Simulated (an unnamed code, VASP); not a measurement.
## Two plane-wave programs on NbIn2S3

```
Nb In S
1.0
     5.18263    0.00000    0.00000
    -2.59131    4.48829    0.00000
     0.00000    0.00000    6.14598
Nb In S
1 2 3
Direct
  0.00000 0.00000 0.93883
  0.66667 0.33333 0.55206
  0.33333 0.66667 0.55206
  0.00000 0.50000 0.04235
  0.50000 0.00000 0.04235
  0.50000 0.50000 0.04235
```

Change from the starting cell: species swapped into the NaSn2Pd3 type (P6mm, No. 183).

Alike in both runs: functional PBE; k mesh 6 × 6 × 4; occupations gaussian, width 0.1 eV; collinear spin.

The unnamed code relaxed the structure, and its values are those at the end. VASP's run is a single point on that final structure, the one shown.

|  | VASP | unnamed code |
| --- | --- | --- |
| version | VASP 6.6.1 | unnamed code |
| potentials or method | VASP PAW PBE potentials, release 64 (Nb_sv, In_d, S) | scalar-relativistic, plane waves, PAW |
| plane-wave cutoff (eV) | 520 | 420 |
| valence electrons in the cell | 57 | 57 |

|  | VASP | unnamed code | unnamed code less VASP |
| --- | --- | --- | --- |
| gap on the k mesh at the Fermi level (eV) | none | none | - |
| pressure (GPa) | 0.0 | 0.1 | +0.10 |
| rms of the force components (eV/Å) | 0.014 | 0.016 | +0.0016 |
| net moment per atom (μB) | 0.37 | 0.37 | 0.000 |
| size of the moment on the site where the two differ most (μB) | 1.53 | 1.40 | -0.137 |

Site moments also hang on the region over which each program counts them. A gap of «none» marks a metal or a gap that the smearing closes. The functional is the same, so the differences come from potentials, cutoffs and numerics.

Time and hardware:

|  | unnamed code | VASP |
| --- | --- | --- |
| wall time | 102 s | not given |
| run on | 1 thread | 1 core |
| processor | Arm Neoverse V2 | AMD EPYC 7R32 (Zen 2) |
| launch command | `dft run input.yaml --threads 1 --pin off --max-ram 2560MiB --backend cpu --events-out ev --progress --plain --runs-dir out` | `mpirun -np 1 vasp_std > vasp.out` |

Each time is that of a single run on a shared host, so it is rough. The unnamed code's time covers its whole relaxation, of 5 steps. The unnamed code was a development build.
